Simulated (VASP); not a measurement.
# CmTe2 (Fm-3m) in VASP: notebook

CmTe2 is run at these levels: PBEsol; tasks: single point.

All numbers are computed with VASP 6.6.1; they aren't measurements. Logs are shortened: lines on timing, memory, paths and dates and some standing lists are left out, and cuts for length are marked.

**1. The cell of the first run**

The structure is cubic, space group Fm-3m (No. 225). Conventional cell: a = 7.747 Å, b = 7.747 Å, c = 7.747 Å, α = 90.00°, β = 90.00°, γ = 90.00°. Cm (site symmetry m-3m) has 8 Te at 3.35 Å within 4.4 Å. Te (site symmetry -43m) has 4 Cm at 3.35 Å and 6 Te at 3.87 Å within 4.4 Å.

**2. Single point, PBEsol, collinear spin**

INCAR reads:

```
SYSTEM = CmTe2
PREC     = Accurate       ! precision mode
ENCUT    = 520            ! plane-wave cutoff, eV
EDIFF    = 1E-7           ! SCF threshold, eV
ISMEAR   = 0              ! smearing method
SIGMA    = 0.05           ! smearing width, eV
LREAL    = .False.        ! projectors in reciprocal space
LASPH    = .True.         ! aspherical terms in the spheres
NELM     = 150            ! most SCF steps
ALGO     = Normal         ! electronic algorithm
ISIF     = 2              ! what is computed and relaxed
LWAVE    = .False.        ! write WAVECAR
LCHARG   = .False.        ! write CHGCAR
ISPIN    = 2              ! spin polarisation
MAGMOM   = 6 0 0          ! initial moments
LORBIT   = 11             ! projections on sites
LMAXMIX  = 6              ! l up to which the mixer works
GGA      = PS             ! functional
NBANDS   = 26             ! bands
```

KPOINTS reads:

```
Automatic mesh
0
Gamma
  8 8 8
  0 0 0
```

POSCAR reads:

```
CmTe2
1.0
    0.0000000000      3.8734190003      3.8734190003
    3.8734190003      0.0000000000      3.8734190003
    3.8734190003      3.8734190003      0.0000000000
Cm Te
1 2
Direct
    0.0000000000      0.0000000000      0.0000000000
    0.2500000000      0.2500000000      0.2500000000
    0.7500000000      0.7500000000      0.7500000000
```

Potentials or basis: VASP PAW PBE potentials, release 64 (Cm, Te).

Launch:

```
$ cat potpaw_PBE.64/Cm/POTCAR potpaw_PBE.64/Te/POTCAR > POTCAR
$ mpirun -np 1 vasp_std > vasp.out
```

OUTCAR:

```text
SYSTEM = CmTe2
   PREC = Accurate
   ENCUT = 520
   EDIFF = 1E-7
   ISMEAR = 0
   LREAL = .False.
   LASPH = .True.
   NELM = 150
   ISIF = 2
   ISPIN = 2
   LORBIT = 11
   GGA = PS

 ion  position               nearest neighbor table
   1  0.000  0.000  0.000-   3 3.35   3 3.35   3 3.35   2 3.35   3 3.35   2 3.35   2 3.35   2 3.35

   2  0.250  0.250  0.250-   1 3.35   1 3.35   1 3.35   1 3.35
   3  0.750  0.750  0.750-   1 3.35   1 3.35   1 3.35   1 3.35

  LATTYP: Found a face centered cubic cell.
 ALAT       =     7.7468380006

  Lattice vectors:

 A1 = (   0.0000000000,   3.8734190003,   3.8734190003)
 A2 = (   3.8734190003,   0.0000000000,   3.8734190003)
 A3 = (   3.8734190003,   3.8734190003,   0.0000000000)

Analysis of symmetry for initial positions (statically):
=====================================================================
 Subroutine PRICEL returns:
 Original cell was already a primitive cell.

 Routine SETGRP: Setting up the symmetry group for a
 face centered cubic supercell.

 Subroutine GETGRP returns: Found 48 space group operations
 (whereof 48 operations were pure point group operations)
 out of a pool of 48 trial point group operations.

The static configuration has the point symmetry O_h .

Analysis of symmetry for dynamics (positions and initial velocities):
=====================================================================
 Subroutine PRICEL returns:
 Original cell was already a primitive cell.

 Routine SETGRP: Setting up the symmetry group for a
 face centered cubic supercell.

 Subroutine GETGRP returns: Found 48 space group operations
 (whereof 48 operations were pure point group operations)
 out of a pool of 48 trial point group operations.

The dynamic configuration has the point symmetry O_h .

Analysis of structural, dynamic, and magnetic symmetry:
=====================================================================
 Subroutine PRICEL returns:
 Original cell was already a primitive cell.

 Routine SETGRP: Setting up the symmetry group for a
 face centered cubic supercell.

 Subroutine GETGRP returns: Found 48 space group operations
 (whereof 48 operations were pure point group operations)
 out of a pool of 48 trial point group operations.

The overall configuration has the point symmetry O_h .

 Subroutine INISYM returns: Found 48 space group operations
 (whereof 48 operations are pure point group operations),
 and found     1 'primitive' translations

----------------------------------------------------------------------------------------

                                     Primitive cell

  volume of cell :     116.2287

  direct lattice vectors                    reciprocal lattice vectors
     0.000000000  3.873419000  3.873419000    -0.129084925  0.129084925  0.129084925
     3.873419000  0.000000000  3.873419000     0.129084925 -0.129084925  0.129084925
     3.873419000  3.873419000  0.000000000     0.129084925  0.129084925 -0.129084925

  length of vectors
     5.477841683  5.477841683  5.477841683     0.223581648  0.223581648  0.223581648

  position of ions in fractional coordinates (direct lattice)
     0.000000000  0.000000000  0.000000000
     0.250000000  0.250000000  0.250000000
     0.750000000  0.750000000  0.750000000

  ion indices of the primitive-cell ions
   primitive index   ion index
                 1           1
                 2           2
                 3           3

----------------------------------------------------------------------------------------

 KPOINTS: Automatic mesh

Automatic generation of k-mesh.
 Grid dimensions read from file:
 generate k-points for:    8    8    8

 Generating k-lattice:

  Cartesian coordinates                     Fractional coordinates (reciprocal lattice)
    -0.016135616  0.016135616  0.016135616     0.125000000  0.000000000  0.000000000
     0.016135616 -0.016135616  0.016135616     0.000000000  0.125000000  0.000000000
     0.016135616  0.016135616 -0.016135616     0.000000000  0.000000000  0.125000000

  Length of vectors
     0.027947706  0.027947706  0.027947706

  Shift w.r.t. Gamma in fractional coordinates (k-lattice)
     0.000000000  0.000000000  0.000000000

 Subroutine IBZKPT returns following result:
 ===========================================

 Found     29 irreducible k-points:

 Following reciprocal coordinates:
            Coordinates               Weight
  0.000000  0.000000  0.000000      1.000000
  0.125000  0.000000  0.000000      8.000000
  0.250000  0.000000  0.000000      8.000000
  0.375000  0.000000  0.000000      8.000000
  0.500000  0.000000  0.000000      4.000000
  0.125000  0.125000  0.000000      6.000000
[... 16 lines left out ...]
  0.500000  0.250000  0.125000     48.000000
 -0.375000  0.250000  0.125000     24.000000
 [... further k-points ...]
   k-points           NKPTS =     29   k-points in BZ     NKDIM =     29   number of bands    NBANDS=     26
   number of dos      NEDOS =    301   number of ions     NIONS =      3
   total plane-waves  NPLWV =  74088
   dimension x,y,z NGX =    42 NGY =   42 NGZ =   42
   dimension x,y,z NGXF=    84 NGYF=   84 NGZF=   84
   ions per type =               1   2
   NGX,Y,Z   is equivalent  to a cutoff of  12.75, 12.75, 12.75 a.u.
   NGXF,Y,Z  is equivalent  to a cutoff of  25.49, 25.49, 25.49 a.u.
 SYSTEM =  CmTe2
   PREC   = accura    normal or accurate (medium, high low for compatibility)
   ISTART =      0    job   : 0-new  1-cont  2-samecut
   ICHARG =      2    charge: 1-file 2-atom 10-const
   ISPIN  =      2    spin polarized calculation?
   LNONCOLLINEAR =      F non collinear calculations
   LSORBIT =      F    spin-orbit coupling
   LASPH  =      T    aspherical Exc in radial PAW
   ENCUT  =  520.0 eV  38.22 Ry    6.18 a.u.  10.19 10.19 10.19*2*pi/ulx,y,z
   NELM   =    150;   NELMIN=  2; NELMDL= -5     # of ELM steps
   EDIFF  = 0.1E-06   stopping-criterion for ELM
   LREAL  =      F    real-space projection
   EDIFFG = 0.1E-05   stopping-criterion for IOM
   NSW    =      0    number of steps for IOM
   IBRION =     -1    ionic relax: 0-MD 1-quasi-New 2-CG
   NFREE  =      0    steps in history (QN), initial steepest desc. (CG)
   ISIF   =      2    stress and relaxation
   ISYM   =      2    0-nonsym 1-usesym 2-fastsym
   POTIM  = 0.5000    time-step for ionic-motion
   TEBEG  =    0.0;   TEEND  =   0.0 temperature during run
   PSTRESS=    0.0 pullay stress
   NELECT =      30.0000    total number of electrons
   NUPDOWN=      -1.0000    fix difference up-down
   EMIN   =  10.00;   EMAX   =-10.00  energy-range for DOS
[... 5 lines left out ...]
     AMIX     =   0.40;   BMIX     =  1.00
     AMIX_MAG =   1.60;   BMIX_MAG =  1.00
  volume/ion in A,a.u.               =      38.74       261.45
  Fermi-wavevector in a.u.,A,eV,Ry     =   1.042343  1.969743 14.782451  1.086480
  Thomas-Fermi vector in A             =   2.177004
   LORBIT       =     11    0 simple, 1 ext, 2 COOP (PROOUT), +10 PAW based schemes
   GGA     = PS    functional components
   LHFCALC =     F    Hartree Fock is set to
   AEXX    =    0.0000 exact exchange contribution
   IVDW    =     0    specifies the selected vdW correction
   LEPSILON=     F    determine dielectric tensor
   LRPA    =     F    only Hartree local field effects (RPA)
 spin polarized calculation
 Gauss-broadening in eV      SIGMA  =   0.05
  energy-cutoff  :      520.00
  volume of cell :      116.23
 maximum number of plane-waves:      3156
 NGX is ok and might be reduce to    42
   NGX = 21   NGY = 21   NGZ = 21

 number of electron      30.0000001 magnetization       1.2812212

 number of electron      30.0000000 magnetization      -1.0333724

 Free energy of the ion-electron system (eV)
  ---------------------------------------------------
  ext. energy  EPLUGINS =         0.00000000
  ---------------------------------------------------
  free energy    TOTEN  =       -23.20189792 eV

  energy without entropy =      -23.16183648  energy(sigma->0) =      -23.18186720

 E-fermi :   4.5938     XC(G=0):  -8.9348

 val. band max:        4.5932642544   @ k =   0.5000   0.2500   0.0000
 cond. band min:       4.5949317036   @ k =   0.1250   0.0000   0.0000
 fundamental gap:      0.0016674491
 Fermi energy:         4.5938491883

 spin component 1

 k-point     1 :       0.0000    0.0000    0.0000
  band No.  band energies     occupation
      1     -44.5209      1.00000
      2     -15.0014      1.00000
      3     -15.0014      1.00000
      4     -15.0014      1.00000
      5      -6.5037      1.00000
      6      -4.7421      1.00000
[... 18 lines left out ...]
     25       9.5224      0.00000
     26      11.0929      0.00000
[... 644 lines left out ...]
      4     -15.0082      1.00000
      5      -5.6116      1.00000
      6      -5.4824      1.00000
[... 18 lines left out ...]
     25      10.1585      0.00000
     26      11.1388      0.00000

 [... further k-points ...]

 spin component 2

 k-point     1 :       0.0000    0.0000    0.0000
  band No.  band energies     occupation
      1     -45.4338      1.00000
      2     -15.6491      1.00000
      3     -15.6491      1.00000
      4     -15.6491      1.00000
      5      -6.3103      1.00000
      6      -4.5213      1.00000
[... 18 lines left out ...]
     25       9.5004      0.00000
     26      10.9848      0.00000
[... 644 lines left out ...]
      4     -15.6549      1.00000
      5      -5.4063      1.00000
      6      -5.2816      1.00000
[... 18 lines left out ...]
     25      10.0662      0.00000
     26      11.1108      0.00000

 [... further k-points ...]

------------------------ aborting loop because EDIFF is reached ----------------------------------------

  FORCE on cell =-STRESS in cart. coord.  units (eV):
  Direction    XX          YY          ZZ          XY          YZ          ZX
  --------------------------------------------------------------------------------------
  -------------------------------------------------------------------------------------
  Total       -5.0337359     -5.0337359     -5.0337359     -0.0000000      0.0000000     -0.0000000
  in kB      -69.3885130    -69.3885130    -69.3885130     -0.0000000      0.0000000     -0.0000000
  external PRESSURE =     -69.3885130 kB  Pullay stress =       0.0000000 kB

 VOLUME and BASIS-vectors are now :
 -----------------------------------------------------------------------------
  energy-cutoff  :      520.00
  volume of cell :      116.23
      direct lattice vectors                 reciprocal lattice vectors
     0.000000000  3.873419000  3.873419000    -0.129084925  0.129084925  0.129084925
     3.873419000  0.000000000  3.873419000     0.129084925 -0.129084925  0.129084925
     3.873419000  3.873419000  0.000000000     0.129084925  0.129084925 -0.129084925

 POSITION                                       TOTAL-FORCE (eV/Angst)
 -----------------------------------------------------------------------------------
      0.00000      0.00000      0.00000        -0.000000      0.000000     -0.000000
      1.93671      1.93671      1.93671        -0.000000      0.000000     -0.000000
      5.81013      5.81013      5.81013         0.000000     -0.000000      0.000000
 -----------------------------------------------------------------------------------
    total drift:                               -0.000000      0.000000      0.000000

  FREE ENERGIE OF THE ION-ELECTRON SYSTEM (eV)
  ---------------------------------------------------
  free  energy   TOTEN  =       -23.2018979214 eV

  energy  without entropy=      -23.1618364776  energy(sigma->0) =      -23.18186720

 total charge

# of ion       s       p       d       f       tot
--------------------------------------------------
    1        2.139   6.202   0.453   7.275  16.068
    2        1.379   1.944   0.016   0.000   3.339
    3        1.379   1.944   0.016   0.000   3.339
--------------------------------------------------
tot          4.896  10.090   0.484   7.275  22.745

 magnetization (x)

# of ion       s       p       d       f       tot
--------------------------------------------------
    1       -0.007   0.040   0.011  -1.688  -1.644
    2        0.004   0.191  -0.000   0.000   0.194
    3        0.004   0.191  -0.000   0.000   0.194
--------------------------------------------------
tot          0.001   0.421   0.011  -1.688  -1.255
```

It took 8.8 min on 1 thread of AMD EPYC 7R13 (Zen 3), shared host; peak memory 0.4 GiB.

Results:

| Item | Value |
| --- | --- |
| Free energy | -23.2019 eV |
| Pressure | -6.9 GPa |
| Net moment | -1.03 μB per cell |
| Site moments | Cm -1.64; Te +0.19 μB |
| Valence electrons inside the program's atomic spheres | Cm 16.07; Te 3.34 |

Caveat: the magnetic or orbital state may not be the lowest; the cell stands under tension; the PAW data sets were made with another functional, which shifts forces and pressure a little; spin-orbit coupling is left out, which moves the levels of the heavy elements.

**3. Single point, PBEsol, collinear spin (35.36 Å³/atom)**

This run uses another cell than the first one, of 35.36 Å³/atom.

INCAR reads:

```
PREC = Accurate
ENCUT = 520
EDIFF = 1E-6
ISMEAR = 0
SIGMA = 0.05
LREAL = False
LASPH = True
NELM = 150
ALGO = Normal
ISIF = 2
LWAVE = False
LCHARG = False
ISPIN = 2
MAGMOM = 7.37 0 0
LORBIT = 11
LMAXMIX = 6
GGA = PS
NBANDS = 26
```

KPOINTS reads:

```
regular mesh
0
Gamma
  8 8 8
```

POSCAR reads:

```
CmTe2
1.0
    0.0000000000      3.7573809946      3.7573809946
    3.7573809946      0.0000000000      3.7573809946
    3.7573809946      3.7573809946      0.0000000000
Cm Te
1 2
Direct
    0.0000000000      0.0000000000      0.0000000000
    0.2500000000      0.2500000000      0.2500000000
    0.7500000000      0.7500000000      0.7500000000
```

Potentials or basis: VASP PAW PBE potentials, release 64 (Cm, Te).

Launch:

```
$ cat potpaw_PBE.64/Cm/POTCAR potpaw_PBE.64/Te/POTCAR > POTCAR
$ mpirun -np 1 vasp_std > vasp.out
```

Run time: 5.9 min. Hardware: 1 thread of AMD EPYC 7R13 (Zen 3), shared host; peak memory 0.36 GiB.

It converged, with:

```
Free energy                                           : -27.6675 eV
Pressure                                              : -3.5 GPa
Net moment                                            : 6.37 μB per cell
Site moments                                          : Cm +6.61; Te -0.16 μB
Valence electrons inside the program's atomic spheres : Cm 16.04; Te 3.38
```

Levels at points of the mesh, in eV from the Fermi level:
Spin up:
| k point | band 15 | band 16 | band 17 | band 18 | band 19 | band 20 | band 21 | band 22 |
| --- | --- | --- | --- | --- | --- | --- | --- | --- |
| (0.00, 0.00, 0.00) | -2.39 | -2.22 | 0.54 | 0.54 | 0.54 | 1.62 | 1.62 | 3.09 |
| (0.50, 0.00, 0.00) | -2.40 | -2.39 | -1.12 | -0.98 | -0.98 | 2.11 | 2.11 | 3.48 |
| (0.50, 0.50, 0.00) | -2.06 | -2.06 | -0.38 | -0.38 | 0.83 | 1.60 | 2.61 | 3.56 |
Spin down:
| k point | band 9 | band 10 | band 11 | band 12 | band 13 | band 14 | band 15 | band 16 |
| --- | --- | --- | --- | --- | --- | --- | --- | --- |
| (0.00, 0.00, 0.00) | -3.12 | -0.19 | -0.19 | -0.19 | 1.37 | 1.37 | 1.37 | 1.43 |
| (0.50, 0.00, 0.00) | -2.37 | -1.76 | -1.44 | -1.44 | 1.18 | 1.29 | 1.29 | 1.37 |
| (0.50, 0.50, 0.00) | -2.75 | -0.24 | -0.24 | 0.24 | 1.21 | 1.27 | 1.27 | 1.34 |

Caveat: the magnetic or orbital state may not be the lowest; the cell stands under tension; the PAW data sets were made with another functional, which shifts forces and pressure a little; spin-orbit coupling is left out, which moves the levels of the heavy elements.

**4. Single point, PBEsol, collinear spin (32.59 Å³/atom)**

This run uses another cell than the first one, of 32.59 Å³/atom.

INCAR reads:

```
ALGO = Normal ; EDIFF = 1E-6
ENCUT = 520 ; GGA = PS
ISIF = 2 ; ISMEAR = 0
ISPIN = 2 ; LASPH = T
LCHARG = F ; LMAXMIX = 6
LORBIT = 11 ; LREAL = F
LWAVE = F ; MAGMOM = 7.27 0 0
NBANDS = 26 ; NELM = 150
PREC = Accurate ; SIGMA = 0.05
```

KPOINTS reads:

```
k-points
0
Gamma
  8 8 8
```

POSCAR reads:

```
CmTe2
1.0
    0.0000000000      3.6563144646      3.6563144646
    3.6563144646      0.0000000000      3.6563144646
    3.6563144646      3.6563144646      0.0000000000
Cm Te
1 2
Direct
    0.0000000000      0.0000000000      0.0000000000
    0.2500000000      0.2500000000      0.2500000000
    0.7500000000      0.7500000000      0.7500000000
```

Launch:

```
$ cat potpaw_PBE.64/Cm/POTCAR potpaw_PBE.64/Te/POTCAR > POTCAR
$ mpirun -np 1 vasp_std > vasp.out
```

It took 9.8 min on 1 thread of AMD EPYC 7R13 (Zen 3), shared host; peak memory 0.36 GiB.

It converged, with:

```
Free energy                                           : -23.7874 eV
Pressure                                              : -2.7 GPa
Net moment                                            : -1.07 μB per cell
Site moments                                          : Cm -1.48; Te +0.15 μB
Valence electrons inside the program's atomic spheres : Cm 16.23; Te 3.40
```

Levels at points of the mesh, in eV from the Fermi level:
Spin up:
```tsv
k point	band 11	band 12	band 13	band 14	band 15	band 16	band 17	band 18	band 19	band 20
(0.00, 0.00, 0.00)	-0.40	-0.40	-0.11	-0.11	-0.11	0.95	1.52	1.52	1.52	2.09
(0.50, 0.00, 0.00)	-1.69	-1.69	-0.11	0.05	0.05	0.62	0.88	0.88	1.13	2.76
(0.50, 0.50, 0.00)	-0.37	-0.24	-0.08	-0.01	-0.01	0.72	0.72	0.77	1.16	2.31
```
Spin down:
```
           k point  band 12  band 13  band 14  band 15  band 16  band 17  band 18  band 19
(0.00, 0.00, 0.00)    -1.23    -0.65     0.01     0.01     0.01     0.91     0.91     0.91
(0.50, 0.00, 0.00)    -1.71    -0.89    -0.64    -0.64    -0.26     0.01     0.26     0.26
(0.50, 0.50, 0.00)    -0.82    -0.79    -0.26    -0.26    -0.12     0.11     0.11     1.02
```

Caveat: the magnetic or orbital state may not be the lowest; the PAW data sets were made with another functional, which shifts forces and pressure a little; spin-orbit coupling is left out, which moves the levels of the heavy elements.

**5. The runs side by side**

| cell | gap on the mesh (eV) | pressure (GPa) | moment (μB) |
| --- | --- | --- | --- |
| a = 5.478 Å, angles 60.0°, 3 atoms | none | -6.9 | 1.03 |
| a = 5.314 Å, angles 60.0°, 3 atoms | none | -3.5 | 6.37 |
| a = 5.171 Å, angles 60.0°, 3 atoms | none | -2.7 | 1.07 |

Alike in all rows: task single point; level PBEsol; potentials or basis VASP PAW PBE potentials, release 64 (Cm, Te); spin collinear; k mesh 8 × 8 × 8; cutoff (eV) 520; smearing gaussian 0.05 eV.

Caveats: the magnetic or orbital state may not be the lowest; the PAW data sets were made with another functional, which shifts forces and pressure a little; spin-orbit coupling is left out, which moves the levels of the heavy elements; the cell stands under tension (at least some runs).

Total energies depend on the potentials used, so only differences within one code and one set of settings carry meaning.

The gap in the log of VASP goes by the Fermi energy; the results here count the filled bands.